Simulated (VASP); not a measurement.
# TiO2 (R-3m) in VASP: further runs

TiO2 is run at these levels: PBE+D3(BJ)+U; tasks: single point.

All numbers are computed with VASP 6.6.1; they aren't measurements. Logs are shortened: lines on timing, memory, paths and dates and some standing lists are left out, and cuts for length are marked.

## Step 1: The cell of the first run

The structure is trigonal, space group R-3m (No. 166). Conventional cell: a = 2.810 Å, b = 2.810 Å, c = 15.486 Å, α = 90.00°, β = 90.00°, γ = 120.00°. Within 2.5 Å of Ti (site symmetry -3m) lie 6 O at 1.91 Å. O (site symmetry 3m) has 3 Ti at 1.91 Å and 3 O at 2.58 Å within 2.6 Å.

## Step 2: Single point, PBE+D3(BJ)+U (11.76 Å³/atom)

Contents of INCAR:

```
PREC = Accurate
ENCUT = 520
EDIFF = 1E-7
ISMEAR = 0
SIGMA = 0.05
LREAL = F
LASPH = T
NELM = 150
ALGO = Normal
ISIF = 2
LWAVE = F
LCHARG = F
LMAXMIX = 4
LDAU = T
LDAUTYPE = 2
LDAUL = 2 -1
LDAUU = 4 0
LDAUJ = 0 0
LDAUPRINT = 1
GGA = PE
IVDW = 12
NBANDS = 19
```

Contents of KPOINTS:

```
regular mesh
0
Gamma
  12 12 12
```

Contents of POSCAR:

```
TiO2
1.0
    1.4048430870      0.8110865344      5.1621427511
   -1.4048430870      0.8110865344      5.1621427511
    0.0000000000     -1.6221730689      5.1621427511
Ti O
1 2
Direct
    0.0000000000      0.0000000000      0.0000000000
    0.6017580785      0.6017580785      0.6017580785
    0.3982419215      0.3982419215      0.3982419215
```

Potentials or basis: VASP PAW PBE potentials, release 64 (Ti_sv, O).

The run is started by

```sh
$ cat potpaw_PBE.64/Ti_sv/POTCAR potpaw_PBE.64/O/POTCAR > POTCAR
$ mpirun -np 1 vasp_std > vasp.out
```

OUTCAR:

```text
PREC = Accurate
   ENCUT = 520
   EDIFF = 1E-7
   ISMEAR = 0
   LREAL = F
   LASPH = T
   NELM = 150
   ISIF = 2
   GGA = PE
   IVDW = 12
 IVDW          = 12

 ion  position               nearest neighbor table
   1  0.000  0.000  0.000-   2 1.91   3 1.91   2 1.91   2 1.91   3 1.91   3 1.91
   2  0.602  0.602  0.602-   1 1.91   1 1.91   1 1.91
   3  0.398  0.398  0.398-   1 1.91   1 1.91   1 1.91

  LATTYP: Found a trigonal (rhomboedric) cell.
 ALAT       =     5.4110223847
 COS(alpha) =     0.8651884904

  Lattice vectors:

 A1 = (   1.4048430870,   0.8110865344,   5.1621427511)
 A2 = (  -1.4048430870,   0.8110865344,   5.1621427511)
 A3 = (   0.0000000000,  -1.6221730689,   5.1621427511)

Analysis of symmetry for initial positions (statically):
=====================================================================
 Subroutine PRICEL returns:
 Original cell was already a primitive cell.

 Routine SETGRP: Setting up the symmetry group for a
 trigonal (rhombohedral) supercell.

 Subroutine GETGRP returns: Found 12 space group operations
 (whereof 12 operations were pure point group operations)
 out of a pool of 12 trial point group operations.

The static configuration has the point symmetry D_3d.

Analysis of symmetry for dynamics (positions and initial velocities):
=====================================================================
 Subroutine PRICEL returns:
 Original cell was already a primitive cell.

 Routine SETGRP: Setting up the symmetry group for a
 trigonal (rhombohedral) supercell.

 Subroutine GETGRP returns: Found 12 space group operations
 (whereof 12 operations were pure point group operations)
 out of a pool of 12 trial point group operations.

The dynamic configuration has the point symmetry D_3d.

 Subroutine INISYM returns: Found 12 space group operations
 (whereof 12 operations are pure point group operations),
 and found     1 'primitive' translations

----------------------------------------------------------------------------------------

                                     Primitive cell

  volume of cell :      35.2920

  direct lattice vectors                    reciprocal lattice vectors
     1.404843087  0.811086534  5.162142751     0.355911635  0.205485678  0.064572669
    -1.404843087  0.811086534  5.162142751    -0.355911635  0.205485678  0.064572669
     0.000000000 -1.622173069  5.162142751     0.000000000 -0.410971357  0.064572669

  length of vectors
     5.411022385  5.411022385  5.411022385     0.416013324  0.416013324  0.416013324

  position of ions in fractional coordinates (direct lattice)
     0.000000000  0.000000000  0.000000000
     0.601758078  0.601758078  0.601758078
     0.398241922  0.398241922  0.398241922

  ion indices of the primitive-cell ions
   primitive index   ion index
                 1           1
                 2           2
                 3           3

----------------------------------------------------------------------------------------

 KPOINTS: regular mesh

Automatic generation of k-mesh.
 Grid dimensions read from file:
 generate k-points for:   12   12   12

 Generating k-lattice:

  Cartesian coordinates                     Fractional coordinates (reciprocal lattice)
     0.029659303  0.017123807  0.005381056     0.083333333 -0.000000000  0.000000000
    -0.029659303  0.017123807  0.005381056    -0.000000000  0.083333333  0.000000000
     0.000000000 -0.034247613  0.005381056    -0.000000000 -0.000000000  0.083333333

  Length of vectors
     0.034667777  0.034667777  0.034667777
[... 41 lines left out ...]
   ions per type =               1   2
   NGX,Y,Z   is equivalent  to a cutoff of  12.29, 12.29, 12.29 a.u.
   NGXF,Y,Z  is equivalent  to a cutoff of  24.58, 24.58, 24.58 a.u.
 SYSTEM =  unknown system
   PREC   = accura    normal or accurate (medium, high low for compatibility)
   ISTART =      0    job   : 0-new  1-cont  2-samecut
   ICHARG =      2    charge: 1-file 2-atom 10-const
   ISPIN  =      1    spin polarized calculation?
   LNONCOLLINEAR =      F non collinear calculations
   LSORBIT =      F    spin-orbit coupling
   LASPH  =      T    aspherical Exc in radial PAW
   ENCUT  =  520.0 eV  38.22 Ry    6.18 a.u.  10.06 10.06 10.06*2*pi/ulx,y,z
   NELM   =    150;   NELMIN=  2; NELMDL= -5     # of ELM steps
   EDIFF  = 0.1E-06   stopping-criterion for ELM
   LREAL  =      F    real-space projection
   EDIFFG = 0.1E-05   stopping-criterion for IOM
   NSW    =      0    number of steps for IOM
   IBRION =     -1    ionic relax: 0-MD 1-quasi-New 2-CG
   NFREE  =      0    steps in history (QN), initial steepest desc. (CG)
   ISIF   =      2    stress and relaxation
   ISYM   =      2    0-nonsym 1-usesym 2-fastsym
   POTIM  = 0.5000    time-step for ionic-motion
   TEBEG  =    0.0;   TEEND  =   0.0 temperature during run
   PSTRESS=    0.0 pullay stress
   NELECT =      24.0000    total number of electrons
   NUPDOWN=      -1.0000    fix difference up-down
   EMIN   =  10.00;   EMAX   =-10.00  energy-range for DOS
   EFERMI =   0.00;   METHOD = LEGACY
   ISMEAR =     0;   SIGMA  =   0.05  broadening in eV -4-tet -1-fermi 0-gaus
   EFERMI_NEDOS =   21; number of points for ismear=-14 and -15
   IALGO  =     38    algorithm
   IMIX   =      4    mixing-type and parameters
     AMIX     =   0.40;   BMIX     =  1.00
     AMIX_MAG =   1.60;   BMIX_MAG =  1.00
  volume/ion in A,a.u.               =      11.76        79.39
  Fermi-wavevector in a.u.,A,eV,Ry     =   1.439638  2.720520 28.198839  2.072556
  Thomas-Fermi vector in A             =   2.558471
   LORBIT       =      0    0 simple, 1 ext, 2 COOP (PROOUT), +10 PAW based schemes
 LDA+U is selected, type is set to LDAUTYPE =  2
   angular momentum for each species LDAUL =     2   -1
   U (eV)           for each species LDAUU =   4.0  0.0
   J (eV)           for each species LDAUJ =   0.0  0.0
   GGA     = PE    functional components
   LHFCALC =     F    Hartree Fock is set to
   AEXX    =    0.0000 exact exchange contribution
   IVDW    =    12    specifies the selected vdW correction
   LEPSILON=     F    determine dielectric tensor
   LRPA    =     F    only Hartree local field effects (RPA)
 non-spin polarized calculation
 Gauss-broadening in eV      SIGMA  =   0.05
  energy-cutoff  :      520.00
  volume of cell :       35.29
 maximum number of plane-waves:       962
   NGX = 21   NGY = 21   NGZ = 21

atom =   1  type =  1  l = 2

 onsite density matrix

spin component  1

  0.1930 -0.0000 -0.0000 -0.0898 -0.0000
 -0.0000  0.2142  0.0000 -0.0000 -0.0898
 -0.0000  0.0000  0.1045  0.0000 -0.0000
 -0.0898 -0.0000  0.0000  0.2142 -0.0000
 -0.0000 -0.0898 -0.0000 -0.0000  0.1930

spin component  2

  0.1930 -0.0000 -0.0000 -0.0898 -0.0000
 -0.0000  0.2142  0.0000 -0.0000 -0.0898
 -0.0000  0.0000  0.1045  0.0000 -0.0000
 -0.0898 -0.0000  0.0000  0.2142 -0.0000
 -0.0000 -0.0898 -0.0000 -0.0000  0.1930

 occupancies and eigenvectors

  o =  0.1045  v =  0.0000 -0.0000 -1.0000  0.0000 -0.0000  0.0000  0.0000  0.0000  0.0000  0.0000      0.0000  0.0000  0.0000  0.0000  0.0000  0.0000  0.0000  0.0000  0.0000  0.0000
  o =  0.1045  v =  0.0000  0.0000  0.0000  0.0000  0.0000  0.0000 -0.0000 -1.0000  0.0000 -0.0000      0.0000  0.0000  0.0000  0.0000  0.0000  0.0000  0.0000  0.0000  0.0000  0.0000
  o =  0.1132  v =  0.0000 -0.6643  0.0000  0.0000 -0.7475  0.0000  0.0000  0.0000  0.0000  0.0000      0.0000  0.0000  0.0000  0.0000  0.0000  0.0000  0.0000  0.0000  0.0000  0.0000
  o =  0.1132  v =  0.0000  0.0000  0.0000  0.0000  0.0000  0.0000 -0.6643  0.0000  0.0000 -0.7475      0.0000  0.0000  0.0000  0.0000  0.0000  0.0000  0.0000  0.0000  0.0000  0.0000
  o =  0.1132  v =  0.0000  0.0000  0.0000  0.0000  0.0000 -0.7475  0.0000 -0.0000 -0.6643 -0.0000      0.0000  0.0000  0.0000  0.0000  0.0000  0.0000  0.0000  0.0000  0.0000  0.0000
  o =  0.1132  v = -0.7475  0.0000 -0.0000 -0.6643 -0.0000  0.0000  0.0000  0.0000  0.0000  0.0000      0.0000  0.0000  0.0000  0.0000  0.0000  0.0000  0.0000  0.0000  0.0000  0.0000
  o =  0.2940  v =  0.0000  0.0000  0.0000  0.0000  0.0000  0.0000 -0.7475 -0.0000 -0.0000  0.6643      0.0000  0.0000  0.0000  0.0000  0.0000  0.0000  0.0000  0.0000  0.0000  0.0000
  o =  0.2940  v =  0.0000 -0.7475 -0.0000 -0.0000  0.6643  0.0000  0.0000  0.0000  0.0000  0.0000      0.0000  0.0000  0.0000  0.0000  0.0000  0.0000  0.0000  0.0000  0.0000  0.0000
  o =  0.2940  v =  0.6643  0.0000 -0.0000 -0.7475 -0.0000  0.0000  0.0000  0.0000  0.0000  0.0000      0.0000  0.0000  0.0000  0.0000  0.0000  0.0000  0.0000  0.0000  0.0000  0.0000
  o =  0.2940  v =  0.0000  0.0000  0.0000  0.0000  0.0000  0.6643  0.0000 -0.0000 -0.7475 -0.0000      0.0000  0.0000  0.0000  0.0000  0.0000  0.0000  0.0000  0.0000  0.0000  0.0000

 number of electron      23.9999997 magnetization

 Free energy of the ion-electron system (eV)
  ---------------------------------------------------
  ext. energy  EPLUGINS =         0.00000000
  ---------------------------------------------------
  free energy    TOTEN  =       -23.09294526 eV

  energy without entropy =      -23.09294526  energy(sigma->0) =      -23.09294526

 E-fermi :   2.9641     XC(G=0): -10.2293

 val. band max:        2.6060078440   @ k =  -0.1667   0.0833   0.0000
 cond. band min:       6.0276647432   @ k =   0.5000   0.5000   0.0000
 fundamental gap:      3.4216568992
 Fermi energy:         2.9641036605

 k-point     1 :       0.0000    0.0000    0.0000
  band No.  band energies     occupation
      1     -54.2587      2.00000
      2     -30.5423      2.00000
      3     -30.1092      2.00000
      4     -30.1092      2.00000
      5     -15.3891      2.00000
      6     -13.3526      2.00000
[... 505 lines left out ...]
      6     -13.4495      2.00000
[... 11 lines left out ...]
     18      16.1716      0.00000
     19      16.5014      0.00000

 [... further k-points ...]

------------------------ aborting loop because EDIFF is reached ----------------------------------------

 Edisp (eV)   -0.63284

 E8    (eV) :    -0.2462

  FORCE on cell =-STRESS in cart. coord.  units (eV):
  Direction    XX          YY          ZZ          XY          YZ          ZX
  --------------------------------------------------------------------------------------
  -------------------------------------------------------------------------------------
  Total       9.62291     9.62291     2.33142     0.00000    -0.00000     0.00000
  in kB     436.85842   436.85842   105.84100     0.00000    -0.00000     0.00000
  external pressure =      326.52 kB  Pullay stress =        0.00 kB

 VOLUME and BASIS-vectors are now :
 -----------------------------------------------------------------------------
  energy-cutoff  :      520.00
  volume of cell :       35.29
      direct lattice vectors                 reciprocal lattice vectors
     1.404843087  0.811086534  5.162142751     0.355911635  0.205485678  0.064572669
    -1.404843087  0.811086534  5.162142751    -0.355911635  0.205485678  0.064572669
     0.000000000 -1.622173069  5.162142751     0.000000000 -0.410971357  0.064572669

 POSITION                                       TOTAL-FORCE (eV/Angst)
 -----------------------------------------------------------------------------------
      0.00000      0.00000      0.00000         0.000000      0.000000      0.000000
      0.00000     -0.00000      9.31908         0.000000      0.000000     -1.369769
      0.00000     -0.00000      6.16734         0.000000     -0.000000      1.369769
 -----------------------------------------------------------------------------------
    total drift:                                0.000000      0.000000      0.000000

  FREE ENERGIE OF THE ION-ELECTRON SYSTEM (eV)
  ---------------------------------------------------
  free  energy   TOTEN  =       -23.7257882851 eV

  energy  without entropy=      -23.7257882851  energy(sigma->0) =      -23.72578829
```

It took 6.6 min on 1 thread of Intel Xeon 6975P-C (Granite Rapids), shared host; peak memory 0.32 GiB.

Results:

```
Free energy                : -23.7258 eV
Pressure                   : 32.7 GPa
Largest force              : 1.370 eV/Å
Band gap on the k mesh     : 3.42 eV (least direct gap 3.80 eV)
Dispersion energy per atom : -0.211 eV
```

Forces in eV/Å, atoms in the order of the input:
```
Ti   0.000  0.000  0.000
O    0.000  0.000 -1.370
O    0.000  0.000  1.370
```

Eigenvalues of the final occupation matrices:
```tsv
site	spin	trace	eigenvalues
site 1 d	1	0.92	0.10 0.11 0.11 0.29 0.29
site 1 d	2	0.92	0.10 0.11 0.11 0.29 0.29
```

Caveat: the stress differs along the axes, from 11 to 44 GPa; forces of over 1 eV/Å act on the atoms, so gaps and moduli don't describe the material at rest. A k mesh can miss the band edges.

## Step 3: Single point, PBE+D3(BJ)+U (11.76 Å³/atom)

Contents of INCAR:

```
ALGO     = Normal         # electronic algorithm
EDIFF    = 1E-6           # SCF threshold, eV
ENCUT    = 520            # plane-wave cutoff, eV
GGA      = PE             # functional
ISIF     = 2              # what is computed and relaxed
ISMEAR   = 0              # smearing method
IVDW     = 12             # dispersion correction
LASPH    = T              # aspherical terms in the spheres
LCHARG   = T              # write CHGCAR
LDAU     = T              # DFT+U
LDAUJ    = 0 0          
LDAUL    = 2 -1           # shell
LDAUPRINT= 1            
LDAUTYPE = 2            
LDAUU    = 4 0            # U, eV
LELF     = T              # ELF
LMAXMIX  = 4              # l up to which the mixer works
LREAL    = F              # projectors in reciprocal space
LVHAR    = T            
LWAVE    = F              # write WAVECAR
NBANDS   = 19             # bands
NELM     = 150            # most SCF steps
PREC     = Accurate       # precision mode
SIGMA    = 0.05           # smearing width, eV
```

Contents of KPOINTS:

```
k-points
0
Gamma
  12 12 12
```

Contents of POSCAR:

```
TiO2
1.0
    1.4628233718      0.8445614675      4.7610403974
   -1.4628233718      0.8445614675      4.7610403974
    0.0000000000     -1.6891229350      4.7610403973
Ti O
1 2
Direct
    0.0000000000      0.0000000000      0.0000000000
    0.6017580785      0.6017580785      0.6017580785
    0.3982419215      0.3982419215      0.3982419215
```

Potentials or basis: VASP PAW PBE potentials, release 64 (Ti_sv, O).

The run is started by

```sh
$ cat potpaw_PBE.64/Ti_sv/POTCAR potpaw_PBE.64/O/POTCAR > POTCAR
$ mpirun -np 1 vasp_std > vasp.out
```

It took 5.6 min on 1 thread of Intel Xeon 6975P-C (Granite Rapids), shared host; peak memory 0.31 GiB.

It converged, with:

- Free energy: -24.1135 eV
- Pressure: 22.6 GPa
- Largest force: 1.784 eV/Å
- Band gap on the k mesh: 3.26 eV (least direct gap 3.65 eV)
- Dispersion energy per atom: -0.212 eV

Forces in eV/Å, atoms in the order of the input:
```
Ti   0.000  0.000  0.000
O    0.000  0.000 -1.784
O    0.000  0.000  1.784
```

Stress tensor (GPa, compression positive):
```
26.19  0.00  0.00
 0.00 26.19  0.00
 0.00  0.00 15.38
```

Levels at points of the mesh, in eV from the valence-band top:
```tsv
k point	band 10	band 11	band 12	band 13	band 14	band 15
(0.00, 0.00, 0.00)	-0.55	-0.55	-0.47	3.26	3.26	5.04
(0.50, 0.00, 0.00)	-1.77	-1.62	-1.22	3.48	4.41	4.45
(0.50, 0.50, 0.00)	-2.21	-1.69	-0.73	3.48	4.42	4.42
(0.50, 0.50, 0.50)	-1.67	-0.49	-0.49	3.27	3.27	5.18
```

Eigenvalues of the final occupation matrices:
| site | spin | trace | eigenvalues |
| --- | --- | --- | --- |
| site 1 d | 1 | 0.87 | 0.10 0.10 0.10 0.28 0.28 |
| site 1 d | 2 | 0.87 | 0.10 0.10 0.10 0.28 0.28 |

Caveat: the stress differs along the axes, from 15 to 26 GPa; forces of over 1 eV/Å act on the atoms, so gaps and moduli don't describe the material at rest. A k mesh can miss the band edges.

(Continued in part 2 of 2.)
